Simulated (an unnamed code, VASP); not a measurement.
**One calculation of WBr4Cl2, two programs**

```
W Br Cl
1.0
     6.06989   -6.65577    0.00000
     6.06989    6.65577    0.00000
     0.00000    0.00000    3.31266
W Br Cl
1 4 2
Direct
  0.00000 0.00000 0.00000
  0.83895 0.83895 0.50000
  0.16105 0.16105 0.50000
  0.81961 0.18039 0.00000
  0.18039 0.81961 0.00000
  0.50000 0.00000 0.50000
  0.00000 0.50000 0.50000
```

Change from the starting cell: species swapped into the Li2MnBr4 type (Cmmm, No. 65).

Alike in both runs: functional PBE; k mesh 4 × 4 × 10; occupations gaussian, width 0.1 eV; no spin polarisation.

The unnamed code relaxed the structure, and its values are those at the end. VASP's run is a single point on that final structure, the one shown.

|  | VASP | unnamed code |
| --- | --- | --- |
| version | VASP 6.6.1 | unnamed code |
| potentials or method | VASP PAW PBE potentials, release 64 (W_sv, Br, Cl) | scalar-relativistic, plane waves, PAW |
| plane-wave cutoff (eV) | 520 | 420 |
| valence electrons in the cell | 56 | 56 |

The unnamed code gave:

- gap on the k mesh at the Fermi level (eV): none
- pressure (GPa): 0.0
- rms of the force components (eV/Å): 0.001

Which values does VASP return?

gap on the k mesh at the Fermi level (eV): none; pressure (GPa): 0.0; rms of the force components (eV/Å): 0.008.

A gap of «none» marks a metal or a gap that the smearing closes. The unnamed code's warnings: xc potential rough in thin density.

Spin-orbit coupling is off throughout.

Cost of the runs:

- unnamed code: 68 s of wall time on 1 thread of an Arm Neoverse V1, started by `dft run input.yaml --threads 1 --pin off --max-ram 2560MiB --backend cpu --events-out ev --progress --plain --runs-dir out`.

Each time is that of a single run on a shared host, so it is rough. The unnamed code's time covers its whole relaxation, of 2 steps. The unnamed code was a development build. These times show the scale of the cost.
